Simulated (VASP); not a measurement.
# MgO in VASP: notebook, part 3 of 3

VASP 6.6.1. The steps go on from the part before.

## 4. Single point, PBE+D3(BJ) (layers slid over each other)

Contents of INCAR:

```
PREC = Accurate
ENCUT = 520
EDIFF = 1E-6
ISMEAR = 0
SIGMA = 0.05
LREAL = F
LASPH = T
NELM = 120
ALGO = Normal
ISIF = 2
LWAVE = F
LCHARG = T
LDIPOL = T
IDIPOL = 3
DIPOL = 0.5 0.5 0.380
GGA = PE
IVDW = 12
LELF = T
LVHAR = T
LVACPOTAV = T
NBANDS = 16
GGA_COMPAT = F
NELMDL = -8
```

Contents of KPOINTS:

```
regular mesh
0
Gamma
  9 9 1
```

Contents of POSCAR:

```
MgO
1.0
    3.2945171183      0.0000000000      0.0000000000
   -1.6472585592      2.8531355176      0.0000000000
    0.0000000000      0.0000000000     17.5000000000
Mg O
2 2
Direct
    0.3333333333      0.6666666667      0.2571428571
    0.6666666667      0.3333333333      0.5028571429
    0.6666666667      0.3333333333      0.2571428571
    0.3333333333      0.6666666667      0.5028571429
```

Potentials or basis: VASP PAW PBE potentials, release 64 (Mg, O).

Started as:

```console
$ cat potpaw_PBE.64/Mg/POTCAR potpaw_PBE.64/O/POTCAR > POTCAR
$ mpirun -np 1 vasp_std > vasp.out
```

OUTCAR:

```text
PREC = Accurate
   ENCUT = 520
   EDIFF = 1E-6
   ISMEAR = 0
   LREAL = F
   LASPH = T
   NELM = 120
   ISIF = 2
   GGA = PE
   IVDW = 12
   NELMDL = -8
 IVDW          = 12

 ion  position               nearest neighbor table
   1  0.333  0.667  0.257-   3 1.90   3 1.90   3 1.90
   2  0.667  0.333  0.503-   4 1.90   4 1.90   4 1.90
   3  0.667  0.333  0.257-   1 1.90   1 1.90   1 1.90
   4  0.333  0.667  0.503-   2 1.90   2 1.90   2 1.90

  LATTYP: Found a hexagonal cell.
 ALAT       =     3.2945171183
 C/A-ratio  =     5.3118558416

  Lattice vectors:

 A1 = (   3.2945171183,   0.0000000000,   0.0000000000)
 A2 = (  -1.6472585592,   2.8531355176,   0.0000000000)
 A3 = (   0.0000000000,   0.0000000000,  17.5000000000)

Analysis of symmetry for initial positions (statically):
=====================================================================
 Subroutine PRICEL returns:
 Original cell was already a primitive cell.

 Routine SETGRP: Setting up the symmetry group for a
 hexagonal supercell.

 Subroutine GETGRP returns: Found 12 space group operations
 (whereof  6 operations were pure point group operations)
 out of a pool of 24 trial point group operations.

The static configuration has the point symmetry C_3v.
 The point group associated with its full space group is D_3d.

Analysis of symmetry for dynamics (positions and initial velocities):
=====================================================================
 Subroutine PRICEL returns:
 Original cell was already a primitive cell.

 Routine SETGRP: Setting up the symmetry group for a
 hexagonal supercell.

 Subroutine GETGRP returns: Found 12 space group operations
 (whereof  6 operations were pure point group operations)
 out of a pool of 24 trial point group operations.

The dynamic configuration has the point symmetry C_3v.
 The point group associated with its full space group is D_3d.

 Subroutine INISYM returns: Found 12 space group operations
 (whereof  6 operations are pure point group operations),
 and found     1 'primitive' translations

----------------------------------------------------------------------------------------

                                     Primitive cell

  volume of cell :     164.4948

  direct lattice vectors                    reciprocal lattice vectors
     3.294517118  0.000000000  0.000000000     0.303534620  0.175245794  0.000000000
    -1.647258559  2.853135518  0.000000000     0.000000000  0.350491589  0.000000000
     0.000000000  0.000000000 17.500000000     0.000000000  0.000000000  0.057142857

  length of vectors
     3.294517118  3.294517118 17.500000000     0.350491589  0.350491589  0.057142857

  position of ions in fractional coordinates (direct lattice)
     0.333333333  0.666666667  0.257142857
     0.666666667  0.333333333  0.502857143
     0.666666667  0.333333333  0.257142857
     0.333333333  0.666666667  0.502857143

  ion indices of the primitive-cell ions
   primitive index   ion index
                 1           1
                 2           2
                 3           3
                 4           4

----------------------------------------------------------------------------------------

 KPOINTS: regular mesh

Automatic generation of k-mesh.
[... 33 lines left out ...]
  0.333333  0.222222  0.000000     12.000000
  0.333333  0.333333  0.000000      2.000000
   k-points           NKPTS =     12   k-points in BZ     NKDIM =     12   number of bands    NBANDS=     16
   number of dos      NEDOS =    301   number of ions     NIONS =      4
   total plane-waves  NPLWV = 109760
   dimension x,y,z NGX =    28 NGY =   28 NGZ =  140
   dimension x,y,z NGXF=    56 NGYF=   56 NGZF=  280
   ions per type =               2   2
   NGX,Y,Z   is equivalent  to a cutoff of  14.13, 14.13, 13.30 a.u.
   NGXF,Y,Z  is equivalent  to a cutoff of  28.26, 28.26, 26.60 a.u.
 SYSTEM =  unknown system
   PREC   = accura    normal or accurate (medium, high low for compatibility)
   ISTART =      0    job   : 0-new  1-cont  2-samecut
   ICHARG =      2    charge: 1-file 2-atom 10-const
   ISPIN  =      1    spin polarized calculation?
   LNONCOLLINEAR =      F non collinear calculations
   LSORBIT =      F    spin-orbit coupling
   LASPH  =      T    aspherical Exc in radial PAW
   ENCUT  =  520.0 eV  38.22 Ry    6.18 a.u.   6.13  6.13 32.54*2*pi/ulx,y,z
   NELM   =    120;   NELMIN=  2; NELMDL= -8     # of ELM steps
   EDIFF  = 0.1E-05   stopping-criterion for ELM
   LREAL  =      F    real-space projection
   EDIFFG = 0.1E-04   stopping-criterion for IOM
   NSW    =      0    number of steps for IOM
   IBRION =     -1    ionic relax: 0-MD 1-quasi-New 2-CG
   NFREE  =      0    steps in history (QN), initial steepest desc. (CG)
   ISIF   =      2    stress and relaxation
   ISYM   =      2    0-nonsym 1-usesym 2-fastsym
   POTIM  = 0.5000    time-step for ionic-motion
   TEBEG  =    0.0;   TEEND  =   0.0 temperature during run
   PSTRESS=    0.0 pullay stress
   NELECT =      16.0000    total number of electrons
   NUPDOWN=      -1.0000    fix difference up-down
   EMIN   =  10.00;   EMAX   =-10.00  energy-range for DOS
   EFERMI =   0.00;   METHOD = LEGACY
   ISMEAR =     0;   SIGMA  =   0.05  broadening in eV -4-tet -1-fermi 0-gaus
   EFERMI_NEDOS =   21; number of points for ismear=-14 and -15
   IALGO  =     38    algorithm
   IMIX   =      4    mixing-type and parameters
     AMIX     =   0.40;   BMIX     =  1.00
     AMIX_MAG =   1.60;   BMIX_MAG =  1.00
  volume/ion in A,a.u.               =      41.12       277.52
  Fermi-wavevector in a.u.,A,eV,Ry     =   0.752889  1.422753  7.712344  0.566841
  Thomas-Fermi vector in A             =   1.850203
   LORBIT       =      0    0 simple, 1 ext, 2 COOP (PROOUT), +10 PAW based schemes
   GGA     = PE    functional components
   LHFCALC =     F    Hartree Fock is set to
   AEXX    =    0.0000 exact exchange contribution
   IVDW    =    12    specifies the selected vdW correction
   LEPSILON=     F    determine dielectric tensor
   LRPA    =     F    only Hartree local field effects (RPA)
 non-spin polarized calculation
 Gauss-broadening in eV      SIGMA  =   0.05
  energy-cutoff  :      520.00
  volume of cell :      164.49
 maximum number of plane-waves:      4470
 NGX is ok and might be reduce to    28
   NGX = 13   NGY = 13   NGZ = 65

 dipolmoment           0.000000      0.000000     -0.000001 electrons x Angstroem

 number of electron      15.9999996 magnetization

 dipolmoment           0.000000      0.000000      0.000001 electrons x Angstroem

 Free energy of the ion-electron system (eV)
  ---------------------------------------------------
  ext. energy  EPLUGINS =         0.00000000
  ---------------------------------------------------
  free energy    TOTEN  =       -21.99314435 eV

  energy without entropy =      -21.99314435  energy(sigma->0) =      -21.99314435

 E-fermi :  -3.4297     XC(G=0):  -3.8546

 val. band max:       -3.6698216004   @ k =   0.3333   0.3333   0.0000
 cond. band min:      -0.6324650155   @ k =   0.0000   0.0000   0.0000
 fundamental gap:      3.0373565848
 Fermi energy:        -3.4297309895

 k-point     1 :       0.0000    0.0000    0.0000
  band No.  band energies     occupation
      1     -19.0160      2.00000
      2     -19.0060      2.00000
      3      -4.8222      2.00000
      4      -4.4371      2.00000
      5      -3.9903      2.00000
      6      -3.9903      2.00000
[... 205 lines left out ...]
      3      -5.3609      2.00000
      4      -5.3226      2.00000
      5      -5.2515      2.00000
      6      -5.2515      2.00000
[... 8 lines left out ...]
     15       5.6487      0.00000
     16       7.1023      0.00000

------------------------ aborting loop because EDIFF is reached ----------------------------------------

 Edisp (eV)   -0.40990

 E8    (eV) :    -0.1648

  FORCE on cell =-STRESS in cart. coord.  units (eV):
  Direction    XX          YY          ZZ          XY          YZ          ZX
  --------------------------------------------------------------------------------------
  -------------------------------------------------------------------------------------
  Total      -0.07762    -0.07762    -0.56154     0.00000    -0.00000     0.00000
  in kB      -0.75602    -0.75602    -5.46943     0.00000    -0.00000     0.00000
  external pressure =       -2.33 kB  Pullay stress =        0.00 kB

 VOLUME and BASIS-vectors are now :
 -----------------------------------------------------------------------------
  energy-cutoff  :      520.00
  volume of cell :      164.49
      direct lattice vectors                 reciprocal lattice vectors
     3.294517118  0.000000000  0.000000000     0.303534620  0.175245794  0.000000000
    -1.647258559  2.853135518  0.000000000     0.000000000  0.350491589  0.000000000
     0.000000000  0.000000000 17.500000000     0.000000000  0.000000000  0.057142857

 POSITION                                       TOTAL-FORCE (eV/Angst)
 -----------------------------------------------------------------------------------
     -0.00000      1.90209      4.50000        -0.000000      0.000000      0.108887
      1.64726      0.95105      8.80000         0.000000     -0.000000     -0.108887
      1.64726      0.95105      4.50000        -0.000000     -0.000000      0.010110
     -0.00000      1.90209      8.80000         0.000000      0.000000     -0.010110
 -----------------------------------------------------------------------------------
    total drift:                               -0.000000      0.000000      0.000065

  FREE ENERGIE OF THE ION-ELECTRON SYSTEM (eV)
  ---------------------------------------------------
  free  energy   TOTEN  =       -22.4030475131 eV

  energy  without entropy=      -22.4030475131  energy(sigma->0) =      -22.40304751

 vacuum level on the upper side and lower side of the slab         1.878         1.878
```

stdout:

```text
POSCAR found type information on POSCAR MgO
 POSCAR found :  2 types and       4 ions
 scaLAPACK will be used
 LDA part: xc-table for (Slater+PW92), standard interpolation
 POSCAR, INCAR and KPOINTS ok, starting setup
 FFT: planning ... GRIDC
 FFT: planning ... GRID_SOFT
 FFT: planning ... GRID
 WAVECAR not read
 entering main loop
 -----------------------------------------------------------------------------
|                                                                             |
|           W    W    AA    RRRRR   N    N  II  N    N   GGGG   !!!           |
|           W    W   A  A   R    R  NN   N  II  NN   N  G    G  !!!           |
|           W    W  A    A  R    R  N N  N  II  N N  N  G       !!!           |
|           W WW W  AAAAAA  RRRRR   N  N N  II  N  N N  G  GGG   !            |
|           WW  WW  A    A  R   R   N   NN  II  N   NN  G    G                |
|           W    W  A    A  R    R  N    N  II  N    N   GGGG   !!!           |
|                                                                             |
|     Did not find any points to average over, which means that no vacuum     |
|     field-free region was found. Please increase the size of  your cell     |
|     in the dimension of the dipole correction to obtain accurate            |
|     workfunction values.                                                    |
|                                                                             |
 -----------------------------------------------------------------------------
```

It took 2 min on 1 thread of Intel Xeon 8481C, shared host; peak memory 0.32 GiB.

What came out:

* Free energy: -22.4030 eV
* Largest force: 0.109 eV/Å
* Band gap on the k mesh: 3.04 eV (least direct gap 3.35 eV)
* Dispersion energy per atom: -0.102 eV

Forces on the atoms (eV/Å):
```
Mg   0.000  0.000  0.109
Mg   0.000  0.000 -0.109
O    0.000  0.000  0.010
O    0.000  0.000 -0.010
```

Caveat: the cell differs from its parent crystal (layers slid over each other).

## 5. Single point, PBE+D3(BJ)

Contents of INCAR:

```
ALGO = Normal
DIPOL = 0.5 0.5 0.357
EDIFF = 1E-6
ENCUT = 520
GGA = PE
GGA_COMPAT = False
IDIPOL = 3
ISIF = 2
ISMEAR = 0
IVDW = 12
LASPH = True
LCHARG = False
LDIPOL = True
LREAL = False
LWAVE = False
NBANDS = 16
NELM = 120
NELMDL = -8
PREC = Accurate
SIGMA = 0.05
```

Contents of KPOINTS:

```
k-points
0
Gamma
  9 9 1
```

Contents of POSCAR:

```
MgO
1.0
    3.2945171183      0.0000000000      0.0000000000
   -1.6472585592      2.8531355176      0.0000000000
    0.0000000000      0.0000000000     17.5000000000
Mg O
2 2
Direct
    0.3333333333      0.6666666667      0.2571428571
    0.3333333333      0.6666666667      0.4571428571
    0.6666666667      0.3333333333      0.2571428571
    0.0000000000      1.0000000000      0.4571428571
```

Started as:

```console
$ cat potpaw_PBE.64/Mg/POTCAR potpaw_PBE.64/O/POTCAR > POTCAR
$ mpirun -np 1 vasp_std > vasp.out
```

Wall time 61 s (1 thread of Intel Xeon 8481C, shared host); peak memory 0.32 GiB.

The run converged. Its results:

```
Free energy                : -22.4014 eV
Largest force              : 0.021 eV/Å
Band gap on the k mesh     : 2.97 eV (least direct gap 3.32 eV)
Dispersion energy per atom : -0.118 eV
```

Forces in eV/Å, atoms in the order of the input:
```
Mg   0.000  0.000 -0.011
Mg   0.000  0.000  0.011
O    0.000  0.000 -0.021
O    0.000  0.000  0.021
```

Levels at points of the mesh, in eV from the valence-band top:
| k point | band 4 | band 5 | band 6 | band 7 | band 8 | band 9 | band 10 | band 11 | band 12 | band 13 |
| --- | --- | --- | --- | --- | --- | --- | --- | --- | --- | --- |
| (0.00, 0.00, 0.00) | -0.59 | -0.36 | -0.36 | -0.34 | -0.34 | 2.97 | 4.23 | 5.20 | 6.33 | 6.42 |

## 6. Overview

| cell | gap on the mesh (eV) | largest force (eV/Å) |
| --- | --- | --- |
| as given, atomic positions A | 2.94 | 0.07 |
| as given, atomic positions B | 2.82 | 0.08 |
| as given, atomic positions C | 3.04 | 0.11 |
| as given, atomic positions D | 2.97 | 0.02 |

Alike in all rows: task single point; level PBE+D3(BJ); potentials or basis VASP PAW PBE potentials, release 64 (Mg, O); no spin polarisation; k mesh 9 × 9 × 1; cutoff (eV) 520; smearing gaussian 0.05 eV.

Total energies depend on the potentials used, so only differences within one code and one set of settings carry meaning.
